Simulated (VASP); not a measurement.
# SnH6C4S2N2 (Pmmn) in VASP: electric field gradients with PBEsol

Aim: the electric field gradients of SnH6C4S2N2 with PBEsol.

Program: VASP 6.6.1. These are calculated values, not measurements. Logs are shortened: lines on timing, memory, paths and dates and some standing lists are left out, and cuts for length are marked.

## (1) The cell of the first run

Symmetry: Pmmn, No. 59, orthorhombic system. The conventional cell has a = 7.769 Å, b = 9.654 Å, c = 5.569 Å, α = 90.00°, β = 90.00°, γ = 90.00°. Within 2.8 Å of Sn (site symmetry mm2) lie 2 C at 2.10 Å and 2 N at 2.13 Å and 6 H at 2.53 to 2.60 Å. Within 1.3 Å of H (site symmetry m) lie 1 C at 0.94 Å. Within 1.3 Å of H (site symmetry 1) lie 1 C at 0.92 Å. C (site symmetry m) has 1 N at 1.16 Å and 1 S at 1.62 Å within 1.7 Å. Within 1.3 Å of C (site symmetry m) lie 3 H at 0.92 to 0.94 Å. Within 2.1 Å of S (site symmetry m) lie 1 C at 1.62 Å. N (site symmetry m) has 1 C at 1.16 Å within 1.6 Å.

## (2) Electric field gradients, PBEsol

Input file INCAR:

```
SYSTEM = SnH6C4S2N2
ALGO = Normal ; EDIFF = 1E-8
ENCUT = 520 ; GGA = PS
GGA_COMPAT = .FALSE. ; ISIF = 2
ISMEAR = -1 ; LASPH = .TRUE.
LCHARG = .FALSE. ; LEFG = .TRUE.
LREAL = .FALSE. ; LWAVE = .FALSE.
NBANDS = 79 ; NELM = 120
PREC = Accurate ; SIGMA = 0.02
```

Input file KPOINTS:

```
k-points
0
G
  4 3 5
  0 0 0
```

Input file POSCAR:

```
SnH6C4S2N2
1.0
    7.7690000000      0.0000000000      0.0000000000
    0.0000000000      9.6540000000      0.0000000000
    0.0000000000      0.0000000000      5.5692000000
Sn H C S N
2 12 8 4 4
Direct
    0.0000000000      0.0000000000      0.4470600000
    0.5000000000      0.5000000000      0.5529400000
    0.7290000000      0.0000000000      0.1740000000
    0.2710000000      0.0000000000      0.1740000000
    0.7710000000      0.5000000000      0.8260000000
    0.2290000000      0.5000000000      0.8260000000
    0.6930000000      0.0820000000      0.3960000000
    0.3070000000      0.9180000000      0.3960000000
    0.8070000000      0.5820000000      0.6040000000
    0.1930000000      0.4180000000      0.6040000000
    0.8070000000      0.4180000000      0.6040000000
    0.1930000000      0.5820000000      0.6040000000
    0.6930000000      0.9180000000      0.3960000000
    0.3070000000      0.0820000000      0.3960000000
    0.0000000000      0.2055400000      0.9115000000
    0.0000000000      0.7944600000      0.9115000000
    0.5000000000      0.7055400000      0.0885000000
    0.5000000000      0.2944600000      0.0885000000
    0.7406000000      0.0000000000      0.3418000000
    0.2594000000      0.0000000000      0.3418000000
    0.7594000000      0.5000000000      0.6582000000
    0.2406000000      0.5000000000      0.6582000000
    0.0000000000      0.2834400000      0.1681300000
    0.0000000000      0.7165600000      0.1681300000
    0.5000000000      0.7834400000      0.8318700000
    0.5000000000      0.2165600000      0.8318700000
    0.0000000000      0.1505600000      0.7265000000
    0.0000000000      0.8494400000      0.7265000000
    0.5000000000      0.6505600000      0.2735000000
    0.5000000000      0.3494400000      0.2735000000
```

Potentials or basis: VASP PAW PBE potentials, release 64 (Sn_d, H, C, S, N).

The run is started by

```sh
$ cat potpaw_PBE.64/Sn_d/POTCAR potpaw_PBE.64/H/POTCAR potpaw_PBE.64/C/POTCAR potpaw_PBE.64/S/POTCAR potpaw_PBE.64/N/POTCAR > POTCAR
$ mpirun -np 1 vasp_std > vasp.out
```

OUTCAR:

```text
SYSTEM = SnH6C4S2N2
   EDIFF = 1E-8
   ENCUT = 520
   GGA = PS
   ISIF = 2
   ISMEAR = -1
   LASPH = .TRUE.
   LREAL = .FALSE.
   NELM = 120
   PREC = Accurate

 ion  position               nearest neighbor table
   1  0.000  0.000  0.447-  19 2.10  20 2.10  27 2.13  28 2.13  23 3.15  24 3.15
   2  0.500  0.500  0.553-  21 2.10  22 2.10  29 2.13  30 2.13  25 3.15  26 3.15
   3  0.729  0.000  0.174-  19 0.94
   4  0.271  0.000  0.174-  20 0.94
   5  0.771  0.500  0.826-  21 0.94
   6  0.229  0.500  0.826-  22 0.94
   7  0.693  0.082  0.396-  19 0.92
   8  0.307  0.918  0.396-  20 0.92
   9  0.807  0.582  0.604-  21 0.92
  10  0.193  0.418  0.604-  22 0.92
  11  0.807  0.418  0.604-  21 0.92
  12  0.193  0.582  0.604-  22 0.92
  13  0.693  0.918  0.396-  19 0.92
  14  0.307  0.082  0.396-  20 0.92
  15  0.000  0.206  0.911-  27 1.16  23 1.62
  16  0.000  0.794  0.911-  28 1.16  24 1.62
  17  0.500  0.706  0.089-  29 1.16  25 1.62
  18  0.500  0.294  0.089-  30 1.16  26 1.62
  19  0.741  0.000  0.342-   7 0.92  13 0.92   3 0.94   1 2.10
  20  0.259  0.000  0.342-   8 0.92  14 0.92   4 0.94   1 2.10
  21  0.759  0.500  0.658-   9 0.92  11 0.92   5 0.94   2 2.10
  22  0.241  0.500  0.658-  10 0.92  12 0.92   6 0.94   2 2.10
  23  0.000  0.283  0.168-  15 1.62   1 3.15
  24  0.000  0.717  0.168-  16 1.62   1 3.15
  25  0.500  0.783  0.832-  17 1.62   2 3.15
  26  0.500  0.217  0.832-  18 1.62   2 3.15
  27  0.000  0.151  0.727-  15 1.16   1 2.13
  28  0.000  0.849  0.727-  16 1.16   1 2.13
  29  0.500  0.651  0.273-  17 1.16   2 2.13
  30  0.500  0.349  0.273-  18 1.16   2 2.13

  LATTYP: Found a simple orthorhombic cell.
 ALAT       =     5.5692000000
 B/A-ratio  =     1.3949938950
 C/A-ratio  =     1.7334626158

  Lattice vectors:

 A1 = (   0.0000000000,   0.0000000000,   5.5692000000)
 A2 = (   7.7690000000,   0.0000000000,   0.0000000000)
 A3 = (   0.0000000000,   9.6540000000,   0.0000000000)

Analysis of symmetry for initial positions (statically):
=====================================================================
 Subroutine PRICEL returns:
 Original cell was already a primitive cell.

 Routine SETGRP: Setting up the symmetry group for a
 simple orthorhombic supercell.

 Subroutine GETGRP returns: Found  8 space group operations
 (whereof  4 operations were pure point group operations)
 out of a pool of  8 trial point group operations.

The static configuration has the point symmetry C_2v.
 The point group associated with its full space group is D_2h.

Analysis of symmetry for dynamics (positions and initial velocities):
=====================================================================
 Subroutine PRICEL returns:
 Original cell was already a primitive cell.

 Routine SETGRP: Setting up the symmetry group for a
 simple orthorhombic supercell.

 Subroutine GETGRP returns: Found  8 space group operations
 (whereof  4 operations were pure point group operations)
 out of a pool of  8 trial point group operations.

The dynamic configuration has the point symmetry C_2v.
 The point group associated with its full space group is D_2h.

 Subroutine INISYM returns: Found  8 space group operations
 (whereof  4 operations are pure point group operations),
 and found     1 'primitive' translations

----------------------------------------------------------------------------------------

                                     Primitive cell

  volume of cell :     417.7007

  direct lattice vectors                    reciprocal lattice vectors
     7.769000000  0.000000000  0.000000000     0.128716695  0.000000000  0.000000000
     0.000000000  9.654000000  0.000000000     0.000000000  0.103584007  0.000000000
     0.000000000  0.000000000  5.569200000     0.000000000  0.000000000  0.179559003

  length of vectors
     7.769000000  9.654000000  5.569200000     0.128716695  0.103584007  0.179559003

  position of ions in fractional coordinates (direct lattice)
     0.000000000  0.000000000  0.447060000
     0.500000000  0.500000000  0.552940000
     0.729000000  0.000000000  0.174000000
     0.271000000  0.000000000  0.174000000
     0.771000000  0.500000000  0.826000000
     0.229000000  0.500000000  0.826000000
[... 113 lines left out ...]
   PREC   = accura    normal or accurate (medium, high low for compatibility)
   ISTART =      0    job   : 0-new  1-cont  2-samecut
   ICHARG =      2    charge: 1-file 2-atom 10-const
   ISPIN  =      1    spin polarized calculation?
   LNONCOLLINEAR =      F non collinear calculations
   LSORBIT =      F    spin-orbit coupling
   LASPH  =      T    aspherical Exc in radial PAW
   ENCUT  =  520.0 eV  38.22 Ry    6.18 a.u.  14.45 17.95 10.36*2*pi/ulx,y,z
   NELM   =    120;   NELMIN=  2; NELMDL= -5     # of ELM steps
   EDIFF  = 0.1E-07   stopping-criterion for ELM
   LREAL  =      F    real-space projection
   EDIFFG = 0.1E-06   stopping-criterion for IOM
   NSW    =      0    number of steps for IOM
   IBRION =     -1    ionic relax: 0-MD 1-quasi-New 2-CG
   NFREE  =      0    steps in history (QN), initial steepest desc. (CG)
   ISIF   =      2    stress and relaxation
   ISYM   =      2    0-nonsym 1-usesym 2-fastsym
   POTIM  = 0.5000    time-step for ionic-motion
   TEBEG  =    0.0;   TEEND  =   0.0 temperature during run
   PSTRESS=    0.0 pullay stress
   NELECT =     116.0000    total number of electrons
   NUPDOWN=      -1.0000    fix difference up-down
   EMIN   =  10.00;   EMAX   =-10.00  energy-range for DOS
   EFERMI =   0.00;   METHOD = LEGACY
   ISMEAR =    -1;   SIGMA  =   0.02  broadening in eV -4-tet -1-fermi 0-gaus
   EFERMI_NEDOS =   21; number of points for ismear=-14 and -15
   IALGO  =     38    algorithm
   IMIX   =      4    mixing-type and parameters
     AMIX     =   0.40;   BMIX     =  1.00
     AMIX_MAG =   1.60;   BMIX_MAG =  1.00
  volume/ion in A,a.u.               =      13.92        93.96
  Fermi-wavevector in a.u.,A,eV,Ry     =   1.068085  2.018388 15.521597  1.140805
  Thomas-Fermi vector in A             =   2.203722
   LORBIT       =      0    0 simple, 1 ext, 2 COOP (PROOUT), +10 PAW based schemes
   GGA     = PS    functional components
   LHFCALC =     F    Hartree Fock is set to
   AEXX    =    0.0000 exact exchange contribution
   IVDW    =     0    specifies the selected vdW correction
   LEPSILON=     F    determine dielectric tensor
   LRPA    =     F    only Hartree local field effects (RPA)
 non-spin polarized calculation
  energy-cutoff  :      520.00
  volume of cell :      417.70
 maximum number of plane-waves:     11288
 NGX is ok and might be reduce to    60
   NGX = 29   NGY = 35   NGZ = 21

 number of electron     115.9999996 magnetization

 Free energy of the ion-electron system (eV)
  ---------------------------------------------------
  ext. energy  EPLUGINS =         0.00000000
  ---------------------------------------------------
  free energy    TOTEN  =      -168.14831827 eV

  energy without entropy =     -168.14831827  energy(sigma->0) =     -168.14831827

 E-fermi :   0.3005     XC(G=0):  -7.9813

 val. band max:       -0.1710214900   @ k =   0.0000   0.0000   0.0000
 cond. band min:       3.8696795108   @ k =   0.0000   0.0000   0.4000
 fundamental gap:      4.0407010008
 Fermi energy:         0.3005200132

 k-point     1 :       0.0000    0.0000    0.0000
  band No.  band energies     occupation
      1     -20.6671      2.00000
      2     -20.6670      2.00000
      3     -20.5497      2.00000
      4     -20.5493      2.00000
      5     -20.5084      2.00000
      6     -20.5083      2.00000
[... 1303 lines left out ...]
     69       5.7835      0.00000
     70       5.7835      0.00000
 [bands above 70 left out]

------------------------ aborting loop because EDIFF is reached ----------------------------------------

  FORCE on cell =-STRESS in cart. coord.  units (eV):
  Direction    XX          YY          ZZ          XY          YZ          ZX
  --------------------------------------------------------------------------------------
  -------------------------------------------------------------------------------------
  Total       12.5877493     50.7321956     48.9404681      0.0000000      0.0000000      0.0000000
  in kB       48.2829101    194.5938050    187.7212646      0.0000000      0.0000000      0.0000000
  external PRESSURE =     143.5326599 kB  Pullay stress =       0.0000000 kB

 VOLUME and BASIS-vectors are now :
 -----------------------------------------------------------------------------
  energy-cutoff  :      520.00
  volume of cell :      417.70
      direct lattice vectors                 reciprocal lattice vectors
     7.769000000  0.000000000  0.000000000     0.128716695  0.000000000  0.000000000
     0.000000000  9.654000000  0.000000000     0.000000000  0.103584007  0.000000000
     0.000000000  0.000000000  5.569200000     0.000000000  0.000000000  0.179559003

 POSITION                                       TOTAL-FORCE (eV/Angst)
 -----------------------------------------------------------------------------------
      0.00000      0.00000      2.48977         0.000000     -0.000000     -0.067962
      3.88450      4.82700      3.07943         0.000000     -0.000000      0.067962
      5.66360      0.00000      0.96904        -0.270098     -0.000000     -8.326682
      2.10540      0.00000      0.96904         0.270098     -0.000000     -8.326682
      5.98990      4.82700      4.60016         0.270098     -0.000000      8.326682
      1.77910      4.82700      4.60016        -0.270098     -0.000000      8.326682
[... 22 lines left out ...]
      3.88450      6.28051      1.52318        -0.000000     -1.475129      2.854592
      3.88450      3.37349      1.52318         0.000000      1.475129      2.854592
 -----------------------------------------------------------------------------------
    total drift:                                0.000000      0.000000     -0.000000

  FREE ENERGIE OF THE ION-ELECTRON SYSTEM (eV)
  ---------------------------------------------------
  free  energy   TOTEN  =      -168.1483182673 eV

  energy  without entropy=     -168.1483182673  energy(sigma->0) =     -168.14831827

 Electric field gradients (V/A^2)
---------------------------------------------------------------------
 ion       V_xx      V_yy      V_zz      V_xy      V_xz      V_yz
---------------------------------------------------------------------
   1    -495.550   339.048   156.502    -0.000    -0.000    -0.000
   2    -495.550   339.048   156.502    -0.000     0.000    -0.000
   3     -32.073   -32.972    65.045    -0.000     8.470     0.000
   4     -32.073   -32.972    65.045    -0.000    -8.470     0.000
   5     -32.073   -32.972    65.045    -0.000     8.470    -0.000
   6     -32.073   -32.972    65.045    -0.000    -8.470     0.000
[... 22 lines left out ...]
  29       4.571    11.810   -16.382    -0.000     0.000    11.626
  30       4.571    11.810   -16.382    -0.000    -0.000   -11.626
---------------------------------------------------------------------

 Electric field gradients after diagonalization (V/A^2)
 (convention: |V_zz| > |V_xx| > |V_yy|)
----------------------------------------------------------------------
 ion       V_xx      V_yy      V_zz     asymmetry (V_yy - V_xx)/ V_zz
----------------------------------------------------------------------
   1     339.048   156.502  -495.550       0.368
   2     339.048   156.502  -495.550       0.368
   3     -32.972   -32.806    65.778       0.003
   4     -32.972   -32.806    65.778       0.003
   5     -32.972   -32.806    65.778       0.003
   6     -32.972   -32.806    65.778       0.003
[... 22 lines left out ...]
  29      15.986     4.571   -20.558       0.555
  30      15.986     4.571   -20.558       0.555
----------------------------------------------------------------------

           NMR quadrupolar parameters

 Cq : quadrupolar parameter    Cq=e*Q*V_zz/h
 eta: asymmetry parameters     (V_yy - V_xx)/ V_zz
 Q  : nuclear electric quadrupole moment in mb (millibarn)
----------------------------------------------------------------------
 ion       Cq(MHz)       eta       Q (mb)
----------------------------------------------------------------------
   1      -1.198       0.368       1.000
   2      -1.198       0.368       1.000
   3       0.159       0.003       1.000
   4       0.159       0.003       1.000
   5       0.159       0.003       1.000
   6       0.159       0.003       1.000
[... 22 lines left out ...]
  29      -0.050       0.555       1.000
  30      -0.050       0.555       1.000
----------------------------------------------------------------------
```

Run time: 41 min. Hardware: 1 thread of Intel Xeon 8259CL, shared host; peak memory 0.75 GiB.

Results:

- Free energy: -168.1483 eV
- Pressure: 14.4 GPa
- Largest force: 9.338 eV/Å
- Band gap on the k mesh: 4.04 eV (least direct gap 4.06 eV)
- Largest electric field gradient by atom: Sn -495.6; H +65.8, +71.3 (each value once); C -47.4, +34.9 (each value once); S +187.7; N -20.6 V/Å²

Forces on the atoms (eV/Å):
```
Sn   0.000  0.000 -0.068
Sn   0.000  0.000  0.068
H   -0.270  0.000 -8.327
H    0.270  0.000 -8.327
H    0.270  0.000  8.327
H   -0.270  0.000  8.327
H   -3.786  7.762  3.551
H    3.786 -7.762  3.551
H    3.786  7.762 -3.551
H   -3.786 -7.762 -3.551
H    3.786 -7.762 -3.551
H   -3.786  7.762 -3.551
H   -3.786 -7.762  3.551
H    3.786  7.762  3.551
C    0.000  1.578  3.064
C    0.000 -1.578  3.064
C    0.000  1.578 -3.064
C    0.000 -1.578 -3.064
C    7.731  0.000  1.274
C   -7.731  0.000  1.274
C   -7.731  0.000 -1.274
C    7.731  0.000 -1.274
S    0.000 -0.232 -0.257
S    0.000  0.232 -0.257
S    0.000 -0.232  0.257
S    0.000  0.232  0.257
N    0.000 -1.475 -2.855
N    0.000  1.475 -2.855
N    0.000 -1.475  2.855
N    0.000  1.475  2.855
```

Stress tensor (GPa, compression positive):
```
 4.83  0.00  0.00
 0.00 19.46  0.00
 0.00  0.00 18.77
```

Electric field gradients, principal values (V/Å²):
| atom | least | middle | greatest (by size) |
| --- | --- | --- | --- |
| 1 Sn | 156.502 | 339.048 | -495.550 |
| 2 Sn | 156.502 | 339.048 | -495.550 |
| 3 H | -32.806 | -32.972 | 65.778 |
| 4 H | -32.806 | -32.972 | 65.778 |
| 5 H | -32.806 | -32.972 | 65.778 |
| 6 H | -32.806 | -32.972 | 65.778 |
| 7 H | -35.300 | -36.024 | 71.323 |
| 8 H | -35.300 | -36.024 | 71.323 |
| 9 H | -35.300 | -36.024 | 71.323 |
| 10 H | -35.300 | -36.024 | 71.323 |
| 11 H | -35.300 | -36.024 | 71.323 |
| 12 H | -35.300 | -36.024 | 71.323 |
| 13 H | -35.300 | -36.024 | 71.323 |
| 14 H | -35.300 | -36.024 | 71.323 |
| 15 C | 22.821 | 24.582 | -47.403 |
| 16 C | 22.821 | 24.582 | -47.403 |
| 17 C | 22.821 | 24.582 | -47.403 |
| 18 C | 22.821 | 24.582 | -47.403 |
| 19 C | -17.383 | -17.554 | 34.937 |
| 20 C | -17.383 | -17.554 | 34.937 |
| 21 C | -17.383 | -17.554 | 34.937 |
| 22 C | -17.383 | -17.554 | 34.937 |
| 23 S | -69.122 | -118.616 | 187.739 |
| 24 S | -69.122 | -118.616 | 187.739 |
| 25 S | -69.122 | -118.616 | 187.739 |
| 26 S | -69.122 | -118.616 | 187.739 |
| 27 N | 4.571 | 15.986 | -20.558 |
| 28 N | 4.571 | 15.986 | -20.558 |
| 29 N | 4.571 | 15.986 | -20.558 |
| 30 N | 4.571 | 15.986 | -20.558 |

Caveat: the stress differs along the axes, from 5 to 19 GPa; without QUAD_EFG the Cq values of the log hold for a quadrupole moment of 1 mb, not for the nuclei; the PAW data sets were made with another functional, which shifts forces and pressure a little; spin-orbit coupling is left out, which moves the levels of the heavy elements. A k mesh can miss the band edges.
